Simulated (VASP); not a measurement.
# Be2Cl (C2/c) in VASP: relaxation of cell and atoms with PBE

Aim: the relaxation of cell and atoms of Be2Cl with PBE.

Everything below comes from runs of VASP 6.6.1. Logs are shortened: lines on timing, memory, paths and dates and some standing lists are left out, and cuts for length are marked.

## Step 1: The cell of the first run

Symmetry: C2/c, No. 15, monoclinic system. Conventional cell: a = 10.185 Å, b = 3.121 Å, c = 5.392 Å, α = 90.00°, β = 104.65°, γ = 90.00°. Be (site symmetry 1) has 1 Cl at 2.00 Å and 6 Be at 2.28 to 2.70 Å within 2.7 Å. Within 2.7 Å of Cl (site symmetry 2) lie 2 Be at 2.00 Å.

## Step 2: Relaxation of cell and atoms, PBE

INCAR reads:

```
ALGO = Normal
EDIFF = 1E-6
EDIFFG = -0.01
ENCUT = 600
GGA = PE
IBRION = 2
ISIF = 3
ISMEAR = 0
LASPH = True
LCHARG = False
LREAL = False
LWAVE = False
NELM = 80
NSW = 100
PREC = Accurate
SIGMA = 0.1
```

KPOINTS reads:

```
k-points
0
Gamma
  12 12 8
```

POSCAR reads:

```
Be2Cl
1.0
    5.0922971622     -1.5606182417      0.0000000000
    5.0922971622      1.5606182417      0.0000000000
   -1.3640430373      0.0000000000      5.2166381671
Be Cl
4 2
Direct
    0.2897298550      0.3234541983      0.1525670041
    0.3234541983      0.2897298550      0.6525670041
    0.6765458017      0.7102701450      0.3474329959
    0.7102701450      0.6765458017      0.8474329959
    0.2852711716      0.7147288284      0.2500000000
    0.7147288284      0.2852711716      0.7500000000
```

Potentials or basis: VASP PAW PBE potentials, release 64 (Be, Cl).

The run is started by

```console
$ cat potpaw_PBE.64/Be/POTCAR potpaw_PBE.64/Cl/POTCAR > POTCAR
$ mpirun -np 1 vasp_std > vasp.out
```

OUTCAR:

```text
EDIFF = 1E-6
   EDIFFG = -0.01
   ENCUT = 600
   GGA = PE
   IBRION = 2
   ISIF = 3
   ISMEAR = 0
   LASPH = True
   LREAL = False
   NELM = 80
   NSW = 100
   PREC = Accurate

 ion  position               nearest neighbor table
   1  0.290  0.323  0.153-   5 2.00   4 2.28   3 2.34   3 2.34
   2  0.323  0.290  0.653-   6 2.00   3 2.28   4 2.34   4 2.34
   3  0.677  0.710  0.347-   5 2.00   2 2.28   1 2.34   1 2.34
   4  0.710  0.677  0.847-   6 2.00   1 2.28   2 2.34   2 2.34
   5  0.285  0.715  0.250-   1 2.00   3 2.00
   6  0.715  0.285  0.750-   2 2.00   4 2.00

  LATTYP: Found a base centered monoclinic cell.
 ALAT       =    10.1845943244
 B/A-ratio  =     0.3064664516
 C/A-ratio  =     0.5294294728
 COS(beta)  =    -0.2529741958

  Lattice vectors:

 A1 = (   5.0922971622,  -1.5606182417,   0.0000000000)
 A2 = (   5.0922971622,   1.5606182417,   0.0000000000)
 A3 = (  -1.3640430373,   0.0000000000,   5.2166381671)

Analysis of symmetry for initial positions (statically):
=====================================================================
 Subroutine PRICEL returns:
 Original cell was already a primitive cell.

 Routine SETGRP: Setting up the symmetry group for a
 base centered monoclinic supercell.

 Subroutine GETGRP returns: Found  4 space group operations
 (whereof  2 operations were pure point group operations)
 out of a pool of  4 trial point group operations.

The static configuration has the point symmetry S_2 .
 The point group associated with its full space group is C_2h.

Analysis of symmetry for dynamics (positions and initial velocities):
=====================================================================
 Subroutine PRICEL returns:
 Original cell was already a primitive cell.

 Routine SETGRP: Setting up the symmetry group for a
 base centered monoclinic supercell.

 Subroutine GETGRP returns: Found  4 space group operations
 (whereof  2 operations were pure point group operations)
 out of a pool of  4 trial point group operations.

The dynamic configuration has the point symmetry S_2 .
 The point group associated with its full space group is C_2h.

 Subroutine INISYM returns: Found  4 space group operations
 (whereof  2 operations are pure point group operations),
 and found     1 'primitive' translations

----------------------------------------------------------------------------------------

                                     Primitive cell

  volume of cell :      82.9146

  direct lattice vectors                    reciprocal lattice vectors
     5.092297162 -1.560618242  0.000000000     0.098187514 -0.320385849  0.025674005
     5.092297162  1.560618242  0.000000000     0.098187514  0.320385849  0.025674005
    -1.364043037  0.000000000  5.216638167     0.000000000  0.000000000  0.191694338

  length of vectors
     5.326069816  5.326069816  5.392024404     0.336075936  0.336075936  0.191694338

  position of ions in fractional coordinates (direct lattice)
     0.289729855  0.323454198  0.152567004
     0.323454198  0.289729855  0.652567004
     0.676545802  0.710270145  0.347432996
     0.710270145  0.676545802  0.847432996
     0.285271172  0.714728828  0.250000000
     0.714728828  0.285271172  0.750000000

  ion indices of the primitive-cell ions
   primitive index   ion index
                 1           1
                 2           2
                 3           3
                 4           4
                 5           5
                 6           6

----------------------------------------------------------------------------------------

 KPOINTS: k-points

Automatic generation of k-mesh.
 Grid dimensions read from file:
 generate k-points for:   12   12    8

 Generating k-lattice:

  Cartesian coordinates                     Fractional coordinates (reciprocal lattice)
     0.008182293 -0.026698821  0.002139500     0.083333333 -0.000000000  0.000000000
     0.008182293  0.026698821  0.002139500    -0.000000000  0.083333333  0.000000000
     0.000000000  0.000000000  0.023961792     0.000000000  0.000000000  0.125000000

  Length of vectors
     0.028006328  0.028006328  0.023961792

  Shift w.r.t. Gamma in fractional coordinates (k-lattice)
     0.000000000  0.000000000  0.000000000

 Subroutine IBZKPT returns following result:
 ===========================================

 Found    320 irreducible k-points:

 Following reciprocal coordinates:
            Coordinates               Weight
  0.000000  0.000000  0.000000      1.000000
  0.083333  0.000000 -0.000000      4.000000
  0.166667  0.000000 -0.000000      4.000000
  0.250000  0.000000  0.000000      4.000000
  0.333333  0.000000 -0.000000      4.000000
  0.416667  0.000000 -0.000000      4.000000
[... 16 lines left out ...]
  0.500000  0.166667 -0.000000      4.000000
 -0.416667  0.166667  0.000000      4.000000
 [... further k-points ...]
   k-points           NKPTS =    320   k-points in BZ     NKDIM =    320   number of bands    NBANDS=     15
   number of dos      NEDOS =    301   number of ions     NIONS =      6
   total plane-waves  NPLWV = 110592
   dimension x,y,z NGX =    48 NGY =   48 NGZ =   48
   dimension x,y,z NGXF=    96 NGYF=   96 NGZF=   96
   ions per type =               4   2
   NGX,Y,Z   is equivalent  to a cutoff of  14.98, 14.98, 14.80 a.u.
   NGXF,Y,Z  is equivalent  to a cutoff of  29.97, 29.97, 29.60 a.u.
 SYSTEM =  unknown system
   PREC   = accura    normal or accurate (medium, high low for compatibility)
   ISTART =      0    job   : 0-new  1-cont  2-samecut
   ICHARG =      2    charge: 1-file 2-atom 10-const
   ISPIN  =      1    spin polarized calculation?
   LNONCOLLINEAR =      F non collinear calculations
   LSORBIT =      F    spin-orbit coupling
   LASPH  =      T    aspherical Exc in radial PAW
   ENCUT  =  600.0 eV  44.10 Ry    6.64 a.u.  10.64 10.64 10.77*2*pi/ulx,y,z
   NELM   =     80;   NELMIN=  2; NELMDL= -5     # of ELM steps
   EDIFF  = 0.1E-05   stopping-criterion for ELM
   LREAL  =      F    real-space projection
   EDIFFG = -.1E-01   stopping-criterion for IOM
   NSW    =    100    number of steps for IOM
   IBRION =      2    ionic relax: 0-MD 1-quasi-New 2-CG
   NFREE  =      1    steps in history (QN), initial steepest desc. (CG)
   ISIF   =      3    stress and relaxation
   ISYM   =      2    0-nonsym 1-usesym 2-fastsym
   POTIM  = 0.5000    time-step for ionic-motion
   TEBEG  =    0.0;   TEEND  =   0.0 temperature during run
   PSTRESS=    0.0 pullay stress
   NELECT =      22.0000    total number of electrons
   NUPDOWN=      -1.0000    fix difference up-down
   EMIN   =  10.00;   EMAX   =-10.00  energy-range for DOS
   EFERMI =   0.00;   METHOD = LEGACY
   ISMEAR =     0;   SIGMA  =   0.10  broadening in eV -4-tet -1-fermi 0-gaus
   EFERMI_NEDOS =   21; number of points for ismear=-14 and -15
   IALGO  =     38    algorithm
   IMIX   =      4    mixing-type and parameters
     AMIX     =   0.40;   BMIX     =  1.00
     AMIX_MAG =   1.60;   BMIX_MAG =  1.00
  volume/ion in A,a.u.               =      13.82        93.26
  Fermi-wavevector in a.u.,A,eV,Ry     =   1.051975  1.987944 15.056902  1.106651
  Thomas-Fermi vector in A             =   2.187039
   LORBIT       =      0    0 simple, 1 ext, 2 COOP (PROOUT), +10 PAW based schemes
   GGA     = PE    functional components
   LHFCALC =     F    Hartree Fock is set to
   AEXX    =    0.0000 exact exchange contribution
   IVDW    =     0    specifies the selected vdW correction
   LEPSILON=     F    determine dielectric tensor
   LRPA    =     F    only Hartree local field effects (RPA)
 conjugate gradient relaxation of ions
 non-spin polarized calculation
 Gauss-broadening in eV      SIGMA  =   0.10
  energy-cutoff  :      600.00
  volume of cell :       82.91
 maximum number of plane-waves:      2790
 NGX is ok and might be reduce to    48

--------------------------------------- Ionic step        1  -------------------------------------------

 number of electron      21.9999999 magnetization

 Free energy of the ion-electron system (eV)
  ---------------------------------------------------
  ext. energy  EPLUGINS =         0.00000000
  ---------------------------------------------------
  free energy    TOTEN  =       -18.95367641 eV

  energy without entropy =      -18.94912027  energy(sigma->0) =      -18.95139834

------------------------ aborting loop because EDIFF is reached ----------------------------------------

  FORCE on cell =-STRESS in cart. coord.  units (eV):
  Direction    XX          YY          ZZ          XY          YZ          ZX
  --------------------------------------------------------------------------------------
  -------------------------------------------------------------------------------------
  Total        0.4571028     -0.6215012      0.4560833      0.0000000      0.0000000      0.0010864
  in kB        8.8326967    -12.0094036      8.8129965      0.0000000      0.0000000      0.0209935
  external PRESSURE =       1.8787632 kB  Pullay stress =       0.0000000 kB
[... 101 lines left out ...]
  FREE ENERGIE OF THE ION-ELECTRON SYSTEM (eV)
  ---------------------------------------------------
  free  energy   TOTEN  =       -18.9597929153 eV

  energy  without entropy=      -18.9552332335  energy(sigma->0) =      -18.95751307

[... ionic steps 4 to 8 ...]

--------------------------------------- Ionic step        9  -------------------------------------------

 number of electron      21.9999998 magnetization

------------------------ aborting loop because EDIFF is reached ----------------------------------------
[... 75 lines left out ...]
--------------------------------------- Ionic step       11  -------------------------------------------

 number of electron      21.9999999 magnetization

 Free energy of the ion-electron system (eV)
  ---------------------------------------------------
  ext. energy  EPLUGINS =         0.00000000
  ---------------------------------------------------
  free energy    TOTEN  =       -18.96337283 eV

  energy without entropy =      -18.95892169  energy(sigma->0) =      -18.96114726

 E-fermi :   4.2262     XC(G=0):  -9.5922

 val. band max:        4.2146425049   @ k =  -0.2500   0.4167   0.3750
 cond. band min:       4.2269782348   @ k =   0.5000   0.5000   0.2500
 fundamental gap:      0.0123357299
 Fermi energy:         4.2261942053

 k-point     1 :       0.0000    0.0000    0.0000
  band No.  band energies     occupation
      1     -12.7780      2.00000
      2     -11.6304      2.00000
      3      -3.0304      2.00000
      4      -2.1406      2.00000
      5      -1.6767      2.00000
      6      -1.5778      2.00000
      7       1.5207      2.00000
      8       1.7969      2.00000
      9       2.5323      2.00000
     10       2.7362      2.00000
     11       2.9661      2.00000
     12       8.0289      0.00000
     13       8.4572      0.00000
     14       9.5883      0.00000
[... 401 lines left out ...]
      2     -11.3246      2.00000
      3      -2.5252      2.00000
      4      -1.6357      2.00000
      5      -1.4643      2.00000
      6      -1.0438      2.00000
      7      -0.4888      2.00000
      8       1.4916      2.00000
      9       1.5568      2.00000
     10       2.6983      2.00000
     11       3.2004      2.00000
     12       3.9987      1.99871
     13       7.2831      0.00000
     14       7.6340      0.00000
     15       8.1307      0.00000

 [... further k-points ...]
[... 5 lines left out ...]
  --------------------------------------------------------------------------------------
  -------------------------------------------------------------------------------------
  Total       -0.0534959     -0.0176245      0.0222228      0.0000000      0.0000000     -0.0143776
  in kB       -1.0322207     -0.3400703      0.4287960      0.0000000      0.0000000     -0.2774204
  external PRESSURE =      -0.3144984 kB  Pullay stress =       0.0000000 kB
[... 21 lines left out ...]
  FREE ENERGIE OF THE ION-ELECTRON SYSTEM (eV)
  ---------------------------------------------------
  free  energy   TOTEN  =       -18.9633728317 eV

  energy  without entropy=      -18.9589216934  energy(sigma->0) =      -18.96114726

 reached required accuracy - stopping structural energy minimisation
```

Wall time 40 min (1 thread of Intel Xeon Platinum 8559C (Emerald Rapids), shared host); peak memory 0.65 GiB.

Results:

```
Free energy                           : -18.9634 eV
Relaxed volume                        : 13.84 Å³/atom
Relaxed cell                          : a = 5.350 Å, b = 5.350 Å, c = 5.462 Å, α = 104.26°, β = 104.26°, γ = 33.34°
Space group after relaxing (to 0.1 Å) : C2/c (No. 15)
Energy gained by relaxing             : 1.6 meV/atom
Ionic steps                           : 11
Pressure after relaxing               : 0.0 GPa
Largest force after relaxing          : 0.006 eV/Å
Band gap on the k mesh                : zero (bands 11 and 12 overlap by 3.62 eV)
```

Forces in eV/Å, atoms in the order of the input:
```
Be  -0.004 -0.004  0.001
Be  -0.004  0.004  0.001
Be   0.004 -0.004 -0.001
Be   0.004  0.004 -0.001
Cl   0.000 -0.001  0.000
Cl   0.000  0.001  0.000
```

Stress tensor (GPa, compression positive):
```
-0.10  0.00 -0.03
 0.00 -0.03  0.00
-0.03  0.00  0.04
```

Step by step:
| step | energy change (eV) | largest force (eV/Å) | pressure (GPa) | volume (Å³) |
| --- | --- | --- | --- | --- |
| 1 | 0.0000 | 0.0317 | 0.19 | 82.91 |
| 2 | -0.0049 | 0.0327 | -0.14 | 83.11 |
| 3 | -0.0061 | 0.0737 | -0.40 | 83.26 |
| 4 | -0.0090 | 0.0364 | -0.10 | 83.00 |
| 5 | -0.0093 | 0.0321 | 0.01 | 82.90 |
| 6 | -0.0093 | 0.0318 | 0.02 | 82.89 |
| 7 | -0.0094 | 0.0263 | 0.02 | 82.91 |
| 8 | -0.0096 | 0.0156 | 0.02 | 82.97 |
| 9 | -0.0094 | 0.0385 | 0.00 | 83.08 |
| 10 | -0.0096 | 0.0212 | 0.02 | 83.00 |
| 11 | -0.0097 | 0.0058 | -0.03 | 83.03 |

Final structure:
```cif
data_structure
_symmetry_space_group_name_H-M 'P 1'
_symmetry_Int_Tables_number 1
_cell_length_a 5.3499
_cell_length_b 5.3499
_cell_length_c 5.4621
_cell_angle_alpha 104.259
_cell_angle_beta 104.259
_cell_angle_gamma 33.340
_cell_volume 83.03
loop_
_atom_site_label
_atom_site_type_symbol
_atom_site_fract_x
_atom_site_fract_y
_atom_site_fract_z
_atom_site_occupancy
Be1 Be 0.29135 0.32212 0.15307 1
Be2 Be 0.32212 0.29135 0.65307 1
Be3 Be 0.67788 0.70865 0.34693 1
Be4 Be 0.70865 0.67788 0.84693 1
Cl1 Cl 0.28884 0.71116 0.25000 1
Cl2 Cl 0.71116 0.28884 0.75000 1
```
